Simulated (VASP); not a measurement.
# Al2O3 (Cmc2_1) in VASP: relaxation of cell and atoms with PBEsol

Aim: the relaxation of cell and atoms of Al2O3 with PBEsol.

Program: VASP 6.6.1. These are calculated values, not measurements. Logs are shortened: lines on timing, memory, paths and dates and some standing lists are left out, and cuts for length are marked.

## 1. The cell of the first run

It takes space group Cmc2_1 (No. 36, orthorhombic). Conventional cell: a = 9.671 Å, b = 5.504 Å, c = 4.925 Å, α = 90.00°, β = 90.00°, γ = 90.00°. Within 2.2 Å of Al (site symmetry 1) lie 4 O at 1.68 to 1.80 Å. Within 2.2 Å of O (site symmetry m) lie 2 Al at 1.68 Å. Within 2.4 Å of O (site symmetry 1) lie 3 Al at 1.78 to 1.80 Å.

## 2. Relaxation of cell and atoms, PBEsol

INCAR

```
PREC = Accurate ; ENCUT = 600
EDIFF = 1E-7 ; ISMEAR = 0
SIGMA = 0.02 ; LREAL = False
LASPH = True ; NELM = 120
ALGO = Normal ; ISIF = 3
LWAVE = False ; LCHARG = False
GGA = PS ; IBRION = 2
NSW = 100 ; EDIFFG = -0.005
GGA_COMPAT = False ; NELMIN = 4
```

KPOINTS

```
Automatic mesh
0
Gamma
  6 6 6
```

POSCAR

```
Al2O3
1.0
    4.8355584300     -2.7521685300      0.0000000000
    4.8355584300      2.7521685300      0.0000000000
    0.0000000000      0.0000000000      4.9245329300
Al O
4 6
Direct
    0.9923289800      0.6713632200      0.9317722300
    0.3286367800      0.0076710200      0.9317722300
    0.6713632200      0.9923289800      0.4317722300
    0.0076710200      0.3286367800      0.4317722300
    0.7808982100      0.2191017900      0.4891512000
    0.8989371300      0.6588360100      0.5875221700
    0.3411639900      0.1010628700      0.5875221700
    0.6588360100      0.8989371300      0.0875221700
    0.1010628700      0.3411639900      0.0875221700
    0.2191017900      0.7808982100      0.9891512000
```

Potentials or basis: VASP PAW PBE potentials, release 64 (Al, O).

Command:

```
$ cat potpaw_PBE.64/Al/POTCAR potpaw_PBE.64/O/POTCAR > POTCAR
$ mpirun -np 1 vasp_std > vasp.out
```

OUTCAR:

```text
PREC = Accurate
   ENCUT = 600
   EDIFF = 1E-7
   ISMEAR = 0
   LREAL = False
   LASPH = True
   NELM = 120
   ISIF = 3
   GGA = PS
   IBRION = 2
   NSW = 100
   EDIFFG = -0.005
   NELMIN = 4

 ion  position               nearest neighbor table
   1  0.992  0.671  0.932-  10 1.68   6 1.78   9 1.79   8 1.80   3 3.03   3 3.03   4 3.09   4 3.09
                             2 3.17   2 3.17   2 3.25
   2  0.329  0.008  0.932-  10 1.68   7 1.78   8 1.79   9 1.80   4 3.03   4 3.03   3 3.09   3 3.09
                             1 3.17   1 3.17   1 3.25
   3  0.671  0.992  0.432-   5 1.68   8 1.78   7 1.79   6 1.80   1 3.03   1 3.03   2 3.09   2 3.09
                             4 3.17   4 3.17   4 3.25
   4  0.008  0.329  0.432-   5 1.68   9 1.78   6 1.79   7 1.80   2 3.03   2 3.03   1 3.09   1 3.09
                             3 3.17   3 3.17   3 3.25
   5  0.781  0.219  0.489-   3 1.68   4 1.68
   6  0.899  0.659  0.588-   1 1.78   4 1.79   3 1.80
   7  0.341  0.101  0.588-   2 1.78   3 1.79   4 1.80
   8  0.659  0.899  0.088-   3 1.78   2 1.79   1 1.80
   9  0.101  0.341  0.088-   4 1.78   1 1.79   2 1.80
  10  0.219  0.781  0.989-   1 1.68   2 1.68

  LATTYP: Found a base centered orthorhombic cell.
 ALAT       =     5.5043370600
 B/A-ratio  =     1.7569993906
 C/A-ratio  =     0.8946641305

  Lattice vectors:

 A1 = (  -4.8355584300,  -2.7521685300,   0.0000000000)
 A2 = (   4.8355584300,  -2.7521685300,   0.0000000000)
 A3 = (   0.0000000000,   0.0000000000,   4.9245329300)

Analysis of symmetry for initial positions (statically):
=====================================================================
 Subroutine PRICEL returns:
 Original cell was already a primitive cell.

 Routine SETGRP: Setting up the symmetry group for a
 base centered orthorhombic supercell.

 Subroutine GETGRP returns: Found  4 space group operations
 (whereof  2 operations were pure point group operations)
 out of a pool of  8 trial point group operations.

The static configuration has the point symmetry C_1h.
 The point group associated with its full space group is C_2v.

Analysis of symmetry for dynamics (positions and initial velocities):
=====================================================================
 Subroutine PRICEL returns:
 Original cell was already a primitive cell.

 Routine SETGRP: Setting up the symmetry group for a
 base centered orthorhombic supercell.

 Subroutine GETGRP returns: Found  4 space group operations
 (whereof  2 operations were pure point group operations)
 out of a pool of  8 trial point group operations.

The dynamic configuration has the point symmetry C_1h.
 The point group associated with its full space group is C_2v.

 Subroutine INISYM returns: Found  4 space group operations
 (whereof  2 operations are pure point group operations),
 and found     1 'primitive' translations

----------------------------------------------------------------------------------------

                                     Primitive cell

  volume of cell :     131.0740

  direct lattice vectors                    reciprocal lattice vectors
     4.835558430 -2.752168530  0.000000000     0.103400674 -0.181674921  0.000000000
     4.835558430  2.752168530  0.000000000     0.103400674  0.181674921  0.000000000
     0.000000000  0.000000000  4.924532930     0.000000000  0.000000000  0.203064943

  length of vectors
     5.563906626  5.563906626  4.924532930     0.209039413  0.209039413  0.203064943

  position of ions in fractional coordinates (direct lattice)
     0.992328980  0.671363220  0.931772230
     0.328636780  0.007671020  0.931772230
     0.671363220  0.992328980  0.431772230
     0.007671020  0.328636780  0.431772230
     0.780898210  0.219101790  0.489151200
     0.898937130  0.658836010  0.587522170
     0.341163990  0.101062870  0.587522170
     0.658836010  0.898937130  0.087522170
     0.101062870  0.341163990  0.087522170
     0.219101790  0.780898210  0.989151200

  ion indices of the primitive-cell ions
   primitive index   ion index
                 1           1
                 2           2
                 3           3
                 4           4
                 5           5
[... 24 lines left out ...]
  Shift w.r.t. Gamma in fractional coordinates (k-lattice)
     0.000000000  0.000000000  0.000000000

 Subroutine IBZKPT returns following result:
 ===========================================

 Found     52 irreducible k-points:

 Following reciprocal coordinates:
            Coordinates               Weight
  0.000000  0.000000  0.000000      1.000000
  0.166667 -0.000000  0.000000      4.000000
  0.333333  0.000000  0.000000      4.000000
  0.500000  0.000000  0.000000      2.000000
  0.166667  0.166667  0.000000      2.000000
  0.333333  0.166667  0.000000      4.000000
[... 16 lines left out ...]
  0.333333  0.333333  0.166667      4.000000
  0.500000  0.333333  0.166667      8.000000
 [... further k-points ...]
   k-points           NKPTS =     52   k-points in BZ     NKDIM =     52   number of bands    NBANDS=     30
   number of dos      NEDOS =    301   number of ions     NIONS =     10
   total plane-waves  NPLWV =  92160
   dimension x,y,z NGX =    48 NGY =   48 NGZ =   40
   dimension x,y,z NGXF=    96 NGYF=   96 NGZF=   80
   ions per type =               4   6
   NGX,Y,Z   is equivalent  to a cutoff of  14.34, 14.34, 13.50 a.u.
   NGXF,Y,Z  is equivalent  to a cutoff of  28.68, 28.68, 27.01 a.u.
 SYSTEM =  unknown system
   PREC   = accura    normal or accurate (medium, high low for compatibility)
   ISTART =      0    job   : 0-new  1-cont  2-samecut
   ICHARG =      2    charge: 1-file 2-atom 10-const
   ISPIN  =      1    spin polarized calculation?
   LNONCOLLINEAR =      F non collinear calculations
   LSORBIT =      F    spin-orbit coupling
   LASPH  =      T    aspherical Exc in radial PAW
   ENCUT  =  600.0 eV  44.10 Ry    6.64 a.u.  11.11 11.11  9.84*2*pi/ulx,y,z
   NELM   =    120;   NELMIN=  4; NELMDL= -5     # of ELM steps
   EDIFF  = 0.1E-06   stopping-criterion for ELM
   LREAL  =      F    real-space projection
   EDIFFG = -.5E-02   stopping-criterion for IOM
   NSW    =    100    number of steps for IOM
   IBRION =      2    ionic relax: 0-MD 1-quasi-New 2-CG
   NFREE  =      1    steps in history (QN), initial steepest desc. (CG)
   ISIF   =      3    stress and relaxation
   ISYM   =      2    0-nonsym 1-usesym 2-fastsym
   POTIM  = 0.5000    time-step for ionic-motion
   TEBEG  =    0.0;   TEEND  =   0.0 temperature during run
   PSTRESS=    0.0 pullay stress
   NELECT =      48.0000    total number of electrons
   NUPDOWN=      -1.0000    fix difference up-down
   EMIN   =  10.00;   EMAX   =-10.00  energy-range for DOS
   EFERMI =   0.00;   METHOD = LEGACY
   ISMEAR =     0;   SIGMA  =   0.02  broadening in eV -4-tet -1-fermi 0-gaus
   EFERMI_NEDOS =   21; number of points for ismear=-14 and -15
   IALGO  =     38    algorithm
   IMIX   =      4    mixing-type and parameters
     AMIX     =   0.40;   BMIX     =  1.00
     AMIX_MAG =   1.60;   BMIX_MAG =  1.00
  volume/ion in A,a.u.               =      13.11        88.45
  Fermi-wavevector in a.u.,A,eV,Ry     =   1.171250  2.213342 18.664840  1.371827
  Thomas-Fermi vector in A             =   2.307697
   LORBIT       =      0    0 simple, 1 ext, 2 COOP (PROOUT), +10 PAW based schemes
   GGA     = PS    functional components
   LHFCALC =     F    Hartree Fock is set to
   AEXX    =    0.0000 exact exchange contribution
   IVDW    =     0    specifies the selected vdW correction
   LEPSILON=     F    determine dielectric tensor
   LRPA    =     F    only Hartree local field effects (RPA)
 conjugate gradient relaxation of ions
 non-spin polarized calculation
 Gauss-broadening in eV      SIGMA  =   0.02
  energy-cutoff  :      600.00
  volume of cell :      131.07
 maximum number of plane-waves:      4397
 NGX is ok and might be reduce to    48
   NGX = 23   NGY = 23   NGZ = 19

--------------------------------------- Ionic step        1  -------------------------------------------

 number of electron      47.9999985 magnetization

 Free energy of the ion-electron system (eV)
  ---------------------------------------------------
  ext. energy  EPLUGINS =         0.00000000
  ---------------------------------------------------
  free energy    TOTEN  =       -77.31362774 eV

  energy without entropy =      -77.31362774  energy(sigma->0) =      -77.31362774

------------------------ aborting loop because EDIFF is reached ----------------------------------------

  FORCE on cell =-STRESS in cart. coord.  units (eV):
  Direction    XX          YY          ZZ          XY          YZ          ZX
  --------------------------------------------------------------------------------------
  -------------------------------------------------------------------------------------
  Total        1.8058880      1.3730422      1.4084778      0.0000000      0.0000000      0.0000000
  in kB       22.0741861     16.7833161     17.2164610      0.0000000      0.0000000      0.0000000
  external PRESSURE =      18.6913210 kB  Pullay stress =       0.0000000 kB
[... 113 lines left out ...]
  FREE ENERGIE OF THE ION-ELECTRON SYSTEM (eV)
  ---------------------------------------------------
  free  energy   TOTEN  =       -77.3229805635 eV

  energy  without entropy=      -77.3229805635  energy(sigma->0) =      -77.32298056

[... ionic steps 4 to 10 ...]

--------------------------------------- Ionic step       11  -------------------------------------------

 number of electron      47.9999989 magnetization

------------------------ aborting loop because EDIFF is reached ----------------------------------------
[... 83 lines left out ...]
--------------------------------------- Ionic step       13  -------------------------------------------

 number of electron      47.9999990 magnetization

 Free energy of the ion-electron system (eV)
  ---------------------------------------------------
  ext. energy  EPLUGINS =         0.00000000
  ---------------------------------------------------
  free energy    TOTEN  =       -77.32365892 eV

  energy without entropy =      -77.32365892  energy(sigma->0) =      -77.32365892

 E-fermi :   1.6222     XC(G=0):  -9.1994

 val. band max:        1.4950992213   @ k =   0.0000   0.0000   0.0000
 cond. band min:       5.6687065918   @ k =   0.0000   0.0000   0.0000
 fundamental gap:      4.1736073705
 Fermi energy:         1.6222129303

 k-point     1 :       0.0000    0.0000    0.0000
  band No.  band energies     occupation
      1     -17.0092      2.00000
      2     -15.8729      2.00000
      3     -15.8420      2.00000
      4     -15.7271      2.00000
      5     -14.1948      2.00000
      6     -14.1614      2.00000
[... 781 lines left out ...]
     29      10.3019      0.00000
     30      10.8132      0.00000

 [... further k-points ...]

------------------------ aborting loop because EDIFF is reached ----------------------------------------

  FORCE on cell =-STRESS in cart. coord.  units (eV):
  Direction    XX          YY          ZZ          XY          YZ          ZX
  --------------------------------------------------------------------------------------
  -------------------------------------------------------------------------------------
  Total       -0.0094485      0.0053590     -0.0021154      0.0000000      0.0000000      0.0000000
  in kB       -0.1142006      0.0647715     -0.0255683      0.0000000      0.0000000      0.0000000
  external PRESSURE =      -0.0249991 kB  Pullay stress =       0.0000000 kB
[... 25 lines left out ...]
  FREE ENERGIE OF THE ION-ELECTRON SYSTEM (eV)
  ---------------------------------------------------
  free  energy   TOTEN  =       -77.3236589215 eV

  energy  without entropy=      -77.3236589215  energy(sigma->0) =      -77.32365892

 reached required accuracy - stopping structural energy minimisation
```

Run time: 42 min. Hardware: 1 thread of Intel Xeon 8259CL, shared host; peak memory 0.42 GiB.

Results:

```yaml
Free_energy: -77.3237 eV
Relaxed_volume: 13.26 Å³/atom
Relaxed_cell: a = 5.589 Å, b = 5.589 Å, c = 4.939 Å, α = 90.00°, β = 90.00°, γ = 59.24°
Space_group_after_relaxing_to_0.1_Å: Cmc2_1 (No. 36)
Energy_gained_by_relaxing: 1.0 meV/atom
Ionic_steps: 13
Pressure_after_relaxing: 0.0 GPa
Band_gap_on_the_k_mesh: 4.17 eV
```

Forces on the atoms (eV/Å):
```
Al   0.002  0.002  0.001
Al  -0.002  0.002  0.001
Al   0.002 -0.002  0.001
Al  -0.002 -0.002  0.001
O    0.000  0.000  0.002
O    0.001 -0.002 -0.002
O   -0.001 -0.002 -0.002
O    0.001  0.002 -0.002
O   -0.001  0.002 -0.002
O    0.000  0.000  0.002
```

The path:
```tsv
step	energy change (eV)	largest force (eV/Å)	pressure (GPa)	volume (Å³)
1	0.0000	0.1099	1.87	131.07
2	-0.0017	0.1340	-1.64	134.00
3	-0.0094	0.0865	-0.01	132.60
4	-0.0090	0.1201	-0.04	132.72
5	-0.0097	0.0222	-0.02	132.65
6	-0.0098	0.0195	-0.01	132.63
7	-0.0099	0.0230	0.00	132.60
8	-0.0099	0.0136	-0.01	132.59
9	-0.0100	0.0088	0.00	132.57
10	-0.0100	0.0085	0.00	132.56
11	-0.0100	0.0070	0.00	132.56
12	-0.0100	0.0074	0.01	132.55
13	-0.0100	0.0027	0.00	132.56
```

Final structure:
```yaml
crystal:
  lattice:
    - [4.85851, -2.76219, 0.00000]
    - [4.85851, 2.76219, 0.00000]
    - [0.00000, 0.00000, 4.93880]
  atoms:
    - { symbol: Al, position: [0.99304, 0.67134, 0.93130] }
    - { symbol: Al, position: [0.32866, 0.00696, 0.93130] }
    - { symbol: Al, position: [0.67134, 0.99304, 0.43130] }
    - { symbol: Al, position: [0.00696, 0.32866, 0.43130] }
    - { symbol: O, position: [0.78072, 0.21928, 0.49082] }
    - { symbol: O, position: [0.89816, 0.65906, 0.58716] }
    - { symbol: O, position: [0.34094, 0.10184, 0.58716] }
    - { symbol: O, position: [0.65906, 0.89816, 0.08716] }
    - { symbol: O, position: [0.10184, 0.34094, 0.08716] }
    - { symbol: O, position: [0.21928, 0.78072, 0.99082] }
```

Caveat: the PAW data sets were made with another functional, which shifts forces and pressure a little. A k mesh can miss the band edges.
